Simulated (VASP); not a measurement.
# Mn2RuSe4 (P6/mmm) in VASP: a series of runs

Runs on Mn2RuSe4. Level: PBE. Tasks: single point, relaxation of cell and atoms.

Program: VASP 6.6.1. These are calculated values, not measurements. Logs are shortened: lines on timing, memory, paths and dates and some standing lists are left out, and cuts for length are marked.

**1. The cell of the first run**

Symmetry: P6/mmm, No. 191, hexagonal system. The conventional cell has a = 5.740 Å, b = 5.740 Å, c = 8.880 Å, α = 90.00°, β = 90.00°, γ = 120.00°. Within 2.7 Å of Mn (site symmetry 6mm) lie 1 Ru at 2.06 Å and 1 Se at 2.38 Å. Within 2.7 Å of Ru (site symmetry 6/mmm) lie 2 Mn at 2.06 Å. Within 3.8 Å of Se (site symmetry mmm) lie 6 Se at 2.87 Å and 4 Mn at 3.73 Å. Within 3.1 Å of Se (site symmetry 6/mmm) lie 2 Mn at 2.38 Å and 6 Se at 2.87 Å.

The cell was generated, and may not be a known phase.

**2. Single point, PBE, collinear spin, ferromagnetic start**

INCAR

```
SYSTEM = Mn2RuSe4
ALGO = Normal
EDIFF = 1E-6
ENCUT = 520
GGA = PE
ISIF = 2
ISMEAR = 0
ISPIN = 2
LASPH = .True.
LCHARG = .False.
LMAXMIX = 4
LORBIT = 11
LREAL = .False.
LWAVE = .False.
MAGMOM = 4 4 1 0 0 0 0
NBANDS = 45
NELM = 150
PREC = Accurate
SIGMA = 0.15
```

KPOINTS

```
k-points
0
Gamma
  3 3 2
  0 0 0
```

POSCAR

```
Mn2RuSe4
1.0
    5.7401310468      0.0000000035      0.0000000000
   -2.8700655264      4.9710993058      0.0000000000
    0.0000000000      0.0000000000      8.8797187363
Mn Ru Se
2 1 4
Direct
    0.0000000000      0.0000000000      0.7676110500
    0.0000000000      0.0000000000      0.2323889500
    0.0000000000      0.0000000000      0.0000000000
    0.5000000000      0.0000000000      0.5000000000
    0.0000000000      0.5000000000      0.5000000000
    0.5000000000      0.5000000000      0.5000000000
    0.0000000000      0.0000000000      0.5000000000
```

Potentials or basis: VASP PAW PBE potentials, release 64 (Mn_pv, Ru_pv, Se).

Command:

```bash
$ cat potpaw_PBE.64/Mn_pv/POTCAR potpaw_PBE.64/Ru_pv/POTCAR potpaw_PBE.64/Se/POTCAR > POTCAR
$ mpirun -np 1 vasp_std > vasp.out
```

OUTCAR:

```text
SYSTEM = Mn2RuSe4
   EDIFF = 1E-6
   ENCUT = 520
   GGA = PE
   ISIF = 2
   ISMEAR = 0
   ISPIN = 2
   LASPH = .True.
   LORBIT = 11
   LREAL = .False.
   NELM = 150
   PREC = Accurate

 ion  position               nearest neighbor table
   1  0.000  0.000  0.768-   3 2.06   7 2.38
   2  0.000  0.000  0.232-   3 2.06   7 2.38
   3  0.000  0.000  0.000-   1 2.06   2 2.06
   4  0.500  0.000  0.500-
   5  0.000  0.500  0.500-
   6  0.500  0.500  0.500-
   7  0.000  0.000  0.500-   1 2.38   2 2.38

  LATTYP: Found a hexagonal cell.
 ALAT       =     5.7401310468
 C/A-ratio  =     1.5469540092

  Lattice vectors:

 A1 = (   5.7401310468,   0.0000000035,   0.0000000000)
 A2 = (  -2.8700655264,   4.9710993058,   0.0000000000)
 A3 = (   0.0000000000,   0.0000000000,   8.8797187363)

Analysis of symmetry for initial positions (statically):
=====================================================================
 Subroutine PRICEL returns:
 Original cell was already a primitive cell.

 Routine SETGRP: Setting up the symmetry group for a
 hexagonal supercell.

 Subroutine GETGRP returns: Found 24 space group operations
 (whereof 24 operations were pure point group operations)
 out of a pool of 24 trial point group operations.

The static configuration has the point symmetry D_6h.

Analysis of symmetry for dynamics (positions and initial velocities):
=====================================================================
 Subroutine PRICEL returns:
 Original cell was already a primitive cell.

 Routine SETGRP: Setting up the symmetry group for a
 hexagonal supercell.

 Subroutine GETGRP returns: Found 24 space group operations
 (whereof 24 operations were pure point group operations)
 out of a pool of 24 trial point group operations.

The dynamic configuration has the point symmetry D_6h.

Analysis of structural, dynamic, and magnetic symmetry:
=====================================================================
 Subroutine PRICEL returns:
 Original cell was already a primitive cell.

 Routine SETGRP: Setting up the symmetry group for a
 hexagonal supercell.

 Subroutine GETGRP returns: Found 24 space group operations
 (whereof 24 operations were pure point group operations)
 out of a pool of 24 trial point group operations.

The overall configuration has the point symmetry D_6h.

 Subroutine INISYM returns: Found 24 space group operations
 (whereof 24 operations are pure point group operations),
 and found     1 'primitive' translations

----------------------------------------------------------------------------------------

                                     Primitive cell

  volume of cell :     253.3807

  direct lattice vectors                    reciprocal lattice vectors
     5.740131047  0.000000003  0.000000000     0.174212050  0.100581374  0.000000000
    -2.870065526  4.971099306  0.000000000    -0.000000000  0.201162749  0.000000000
     0.000000000  0.000000000  8.879718736     0.000000000  0.000000000  0.112616180

  length of vectors
     5.740131047  5.740131047  8.879718736     0.201162749  0.201162749  0.112616180

  position of ions in fractional coordinates (direct lattice)
     0.000000000  0.000000000  0.767611050
     0.000000000  0.000000000  0.232388950
     0.000000000  0.000000000  0.000000000
     0.500000000  0.000000000  0.500000000
     0.000000000  0.500000000  0.500000000
     0.500000000  0.500000000  0.500000000
     0.000000000  0.000000000  0.500000000

  ion indices of the primitive-cell ions
   primitive index   ion index
                 1           1
                 2           2
                 3           3
                 4           4
                 5           5
                 6           6
                 7           7

----------------------------------------------------------------------------------------
[... 28 lines left out ...]
  0.333333  0.000000  0.000000      6.000000
  0.333333  0.333333  0.000000      2.000000
  0.000000  0.000000  0.500000      1.000000
  0.333333  0.000000  0.500000      6.000000
  0.333333  0.333333  0.500000      2.000000
   k-points           NKPTS =      6   k-points in BZ     NKDIM =      6   number of bands    NBANDS=     45
   number of dos      NEDOS =    301   number of ions     NIONS =      7
   total plane-waves  NPLWV = 161280
   dimension x,y,z NGX =    48 NGY =   48 NGZ =   70
   dimension x,y,z NGXF=    96 NGYF=   96 NGZF=  140
   ions per type =               2   1   4
   NGX,Y,Z   is equivalent  to a cutoff of  13.90, 13.90, 13.11 a.u.
   NGXF,Y,Z  is equivalent  to a cutoff of  27.80, 27.80, 26.21 a.u.
 SYSTEM =  Mn2RuSe4
   PREC   = accura    normal or accurate (medium, high low for compatibility)
   ISTART =      0    job   : 0-new  1-cont  2-samecut
   ICHARG =      2    charge: 1-file 2-atom 10-const
   ISPIN  =      2    spin polarized calculation?
   LNONCOLLINEAR =      F non collinear calculations
   LSORBIT =      F    spin-orbit coupling
   LASPH  =      T    aspherical Exc in radial PAW
   ENCUT  =  520.0 eV  38.22 Ry    6.18 a.u.  10.67 10.67 16.51*2*pi/ulx,y,z
   NELM   =    150;   NELMIN=  2; NELMDL= -5     # of ELM steps
   EDIFF  = 0.1E-05   stopping-criterion for ELM
   LREAL  =      F    real-space projection
   EDIFFG = 0.1E-04   stopping-criterion for IOM
   NSW    =      0    number of steps for IOM
   IBRION =     -1    ionic relax: 0-MD 1-quasi-New 2-CG
   NFREE  =      0    steps in history (QN), initial steepest desc. (CG)
   ISIF   =      2    stress and relaxation
   ISYM   =      2    0-nonsym 1-usesym 2-fastsym
   POTIM  = 0.5000    time-step for ionic-motion
   TEBEG  =    0.0;   TEEND  =   0.0 temperature during run
   PSTRESS=    0.0 pullay stress
   NELECT =      64.0000    total number of electrons
   NUPDOWN=      -1.0000    fix difference up-down
   EMIN   =  10.00;   EMAX   =-10.00  energy-range for DOS
   EFERMI =   0.00;   METHOD = LEGACY
   ISMEAR =     0;   SIGMA  =   0.15  broadening in eV -4-tet -1-fermi 0-gaus
   EFERMI_NEDOS =   21; number of points for ismear=-14 and -15
   IALGO  =     38    algorithm
   IMIX   =      4    mixing-type and parameters
     AMIX     =   0.40;   BMIX     =  1.00
     AMIX_MAG =   1.60;   BMIX_MAG =  1.00
  volume/ion in A,a.u.               =      36.20       244.27
  Fermi-wavevector in a.u.,A,eV,Ry     =   1.034849  1.955581 14.570650  1.070913
  Thomas-Fermi vector in A             =   2.169164
   LORBIT       =     11    0 simple, 1 ext, 2 COOP (PROOUT), +10 PAW based schemes
   GGA     = PE    functional components
   LHFCALC =     F    Hartree Fock is set to
   AEXX    =    0.0000 exact exchange contribution
   IVDW    =     0    specifies the selected vdW correction
   LEPSILON=     F    determine dielectric tensor
   LRPA    =     F    only Hartree local field effects (RPA)
 spin polarized calculation
 Gauss-broadening in eV      SIGMA  =   0.15
  energy-cutoff  :      520.00
  volume of cell :      253.38
 maximum number of plane-waves:      6862
 NGX is ok and might be reduce to    48

 number of electron      64.0000008 magnetization       4.6357404

 Free energy of the ion-electron system (eV)
  ---------------------------------------------------
  ext. energy  EPLUGINS =         0.00000000
  ---------------------------------------------------
  free energy    TOTEN  =       -30.83978622 eV

  energy without entropy =      -30.75243506  energy(sigma->0) =      -30.79611064

 E-fermi :   1.0146     XC(G=0):  -7.2770

 val. band max:        0.9612114226   @ k =   0.3333   0.0000   0.0000
 cond. band min:       1.0897189006   @ k =   0.0000   0.0000   0.5000
 fundamental gap:      0.1285074779
 Fermi energy:         1.0145625157

 spin component 1

 k-point     1 :       0.0000    0.0000    0.0000
  band No.  band energies     occupation
      1     -48.5968      1.00000
      2     -48.5968      1.00000
      3     -48.5953      1.00000
      4     -48.5953      1.00000
      5     -48.4141      1.00000
      6     -48.2653      1.00000
[... 271 lines left out ...]
     43       3.8087      0.00000
     44       3.8087      0.00000
 Fermi energy:         1.0145625157

 spin component 2

 k-point     1 :       0.0000    0.0000    0.0000
  band No.  band energies     occupation
      1     -46.4363      1.00000
      2     -46.1518      1.00000
      3     -45.4229      1.00000
      4     -45.4228      1.00000
      5     -45.4188      1.00000
      6     -45.4188      1.00000
[... 271 lines left out ...]
     43       3.9525      0.00000
     44       3.9525      0.00000
 [bands above 44 left out]

------------------------ aborting loop because EDIFF is reached ----------------------------------------

  FORCE on cell =-STRESS in cart. coord.  units (eV):
  Direction    XX          YY          ZZ          XY          YZ          ZX
  --------------------------------------------------------------------------------------
  -------------------------------------------------------------------------------------
  Total       -0.0330027     -0.0330027      1.5066379     -0.0000000     -0.0000000     -0.0000000
  in kB       -0.2086829     -0.2086829      9.5267775     -0.0000000     -0.0000000     -0.0000000
  external PRESSURE =       3.0364705 kB  Pullay stress =       0.0000000 kB

 VOLUME and BASIS-vectors are now :
 -----------------------------------------------------------------------------
  energy-cutoff  :      520.00
  volume of cell :      253.38
      direct lattice vectors                 reciprocal lattice vectors
     5.740131047  0.000000003  0.000000000     0.174212050  0.100581374  0.000000000
    -2.870065526  4.971099306  0.000000000    -0.000000000  0.201162749  0.000000000
     0.000000000  0.000000000  8.879718736     0.000000000  0.000000000  0.112616180

 POSITION                                       TOTAL-FORCE (eV/Angst)
 -----------------------------------------------------------------------------------
      0.00000      0.00000      6.81617        -0.000000      0.000000     -0.352496
      0.00000      0.00000      2.06355         0.000000      0.000000      0.352496
      0.00000      0.00000      0.00000         0.000000     -0.000000      0.000000
      2.87007      0.00000      4.43986         0.000000     -0.000000      0.000000
     -1.43503      2.48555      4.43986         0.000000     -0.000000      0.000000
      1.43503      2.48555      4.43986         0.000000     -0.000000      0.000000
      0.00000      0.00000      4.43986         0.000000     -0.000000      0.000000
 -----------------------------------------------------------------------------------
    total drift:                                0.000000      0.000000      0.000000

  FREE ENERGIE OF THE ION-ELECTRON SYSTEM (eV)
  ---------------------------------------------------
  free  energy   TOTEN  =       -30.8397862205 eV

  energy  without entropy=      -30.7524350577  energy(sigma->0) =      -30.79611064

 total charge

# of ion       s       p       d       tot
------------------------------------------
    1        0.297   6.158   5.217  11.672
    2        0.297   6.158   5.217  11.672
    3        0.416   6.055   6.256  12.727
    4        1.523   2.099   0.041   3.663
    5        1.523   2.099   0.041   3.663
    6        1.523   2.099   0.041   3.663
    7        1.498   2.228   0.080   3.805
--------------------------------------------------
tot          7.075  26.895  16.893  50.864

 magnetization (x)

# of ion       s       p       d       tot
------------------------------------------
    1        0.060   0.003   2.629   2.693
    2        0.060   0.003   2.629   2.693
    3       -0.099  -0.005  -0.819  -0.923
    4        0.001   0.002   0.000   0.003
    5        0.001   0.002   0.000   0.003
    6        0.001   0.002   0.000   0.003
    7        0.001  -0.028   0.001  -0.025
--------------------------------------------------
tot          0.026  -0.021   4.441   4.446
```

Run time: 3.1 min. Hardware: 1 thread of Intel Xeon Platinum 8375C at 2.90GHz (Ice Lake), shared host; peak memory 0.56 GiB.

Results:

```yaml
Free_energy: -30.8398 eV
Pressure: 0.3 GPa
Largest_force: 0.352 eV/Å
Net_moment: 4.64 μB per cell
Site_moments: Mn +2.69; Ru -0.92; Se +0.00, -0.03 (each value once) μB
Valence_electrons_inside_the_program's_atomic_spheres: Mn 11.67; Ru 12.73; Se 3.66, 3.81 (each value once)
```

Forces on the atoms (eV/Å):
```
Mn   0.000  0.000 -0.352
Mn   0.000  0.000  0.352
Ru   0.000  0.000  0.000
Se   0.000  0.000  0.000
Se   0.000  0.000  0.000
Se   0.000  0.000  0.000
Se   0.000  0.000  0.000
```

Stress tensor (GPa, compression positive):
```
-0.02  0.00  0.00
 0.00 -0.02  0.00
 0.00  0.00  0.95
```

Caveat: the k points lie up to 0.42 Å⁻¹ apart; atoms lie so close that the PAW spheres overlap strongly, which falsifies energies and pressures; semilocal functionals often make such compounds metallic where correlation or magnetic order opens a gap, which also shifts bond lengths; the run started ferromagnetic, and an antiferromagnetic order may lie lower in energy. With open d or f shells a metallic result of PBE can be an artefact of self-interaction; +U or a hybrid may open a gap.

**3. Relaxation of cell and atoms, PBE, collinear spin, ferromagnetic start**

This run uses another cell than the first one, of 21.58 Å³/atom.

INCAR

```
SYSTEM = Mn2RuSe4
  ALGO = Normal
  EDIFF = 1E-7
  EDIFFG = -0.08
  ENCUT = 600
  GGA = PE
  IBRION = 2
  ISIF = 3
  ISMEAR = 0
  ISPIN = 2
  LASPH = .TRUE.
  LCHARG = .FALSE.
  LMAXMIX = 4
  LORBIT = 11
  LREAL = .FALSE.
  LWAVE = .FALSE.
  MAGMOM = 4 4 1 0 0 0 0
  NELM = 150
  NSW = 36
  PREC = Accurate
  SIGMA = 0.15
```

KPOINTS

```
k-points
0
G
  2 2 3
  0 0 0
```

POSCAR

```
Mn2RuSe4
1.0
    6.1952363900      0.0000000000      0.0000000000
   -3.0976181900      5.3652320900      0.0000000000
    0.0000000000      0.0000000000      4.5441823100
Mn Ru Se
2 1 4
Direct
    0.3333333300      0.6666666700      0.5000000000
    0.6666666700      0.3333333300      0.5000000000
    0.0000000000      0.0000000000      0.5000000000
    0.5000000000      0.0000000000      0.5000000000
    0.0000000000      0.5000000000      0.5000000000
    0.5000000000      0.5000000000      0.5000000000
    0.0000000000      0.0000000000      0.0000000000
```

Potentials or basis: VASP PAW PBE potentials, release 64 (Mn_pv, Ru_pv, Se).

Command:

```bash
$ cat potpaw_PBE.64/Mn_pv/POTCAR potpaw_PBE.64/Ru_pv/POTCAR potpaw_PBE.64/Se/POTCAR > POTCAR
$ mpirun -np 1 vasp_std > vasp.out
```

Run time: 9.9 min. Hardware: 1 thread of Intel Xeon Platinum 8375C at 2.90GHz (Ice Lake), shared host; peak memory 0.39 GiB.

It converged, with:

```yaml
Free_energy: -37.4299 eV
Relaxed_volume: 35.46 Å³/atom
Relaxed_cell: a = 7.937 Å, b = 7.937 Å, c = 4.550 Å, α = 90.00°, β = 90.00°, γ = 120.00°
Space_group_after_relaxing_to_0.1_Å: P6/mmm (No. 191)
Energy_gained_by_relaxing: 2254.9 meV/atom
Ionic_steps: 5
Pressure_after_relaxing: 0.0 GPa
Net_moment: 9.31 μB per cell
Site_moments: Mn +3.81; Ru +0.89; Se -0.03, -0.05 (each value once) μB
Valence_electrons_inside_the_program's_atomic_spheres: Mn 11.53; Ru 12.44; Se 3.86
```

Step by step:
| step | energy change (eV) | largest force (eV/Å) | pressure (GPa) | volume (Å³) |
| --- | --- | --- | --- | --- |
| 1 | 0.0000 | 0.0000 | 62.10 | 151.04 |
| 2 | -10.6568 | 0.0000 | -5.82 | 390.73 |
| 3 | -15.7829 | 0.0000 | -0.07 | 248.85 |
| 4 | -15.7808 | 0.0000 | -0.39 | 251.06 |
| 5 | -15.7840 | 0.0000 | 0.03 | 248.24 |

Final structure:
```xyz
7
Lattice="7.9373 0.0000 0.0000 -3.9687 6.8739 0.0000 0.0000 0.0000 4.5499" Properties=species:S:1:pos:R:3 pbc="T T T"
Mn    0.0000    4.5826    2.2750
Mn    3.9687    2.2913    2.2750
Ru    7.9373    0.0000    2.2750
Se    3.9687    0.0000    2.2750
Se    5.9530    3.4370    2.2750
Se    1.9843    3.4370    2.2750
Se    7.9373    0.0000    0.0000
```

Levels at points of the mesh, in eV from the Fermi level:
Spin up:
```tsv
k point	band 32	band 33	band 34	band 35	band 36	band 37	band 38	band 39	band 40	band 41
(0.00, 0.00, 0.00)	-1.52	-1.34	-0.99	-0.99	-0.68	0.01	0.01	0.96	0.96	2.18
(0.50, 0.00, 0.00)	-1.37	-1.02	-1.02	-0.79	-0.54	-0.49	-0.13	0.02	0.37	3.55
```
Spin down:
```tsv
k point	band 25	band 26	band 27	band 28	band 29	band 30	band 31	band 32
(0.00, 0.00, 0.00)	-1.35	-1.30	-0.76	-0.74	-0.27	-0.27	0.48	0.48
(0.50, 0.00, 0.00)	-1.46	-1.31	-1.22	-0.46	-0.11	0.08	0.66	0.70
```

Caveat: the k points lie up to 0.46 Å⁻¹ apart in the final cell; the volume moved by over 15 % at a fixed basis, so the end points are rough; semilocal functionals often make such compounds metallic where correlation or magnetic order opens a gap, which also shifts bond lengths; the run started ferromagnetic, and an antiferromagnetic order may lie lower in energy.

[end of part 1 of 2]
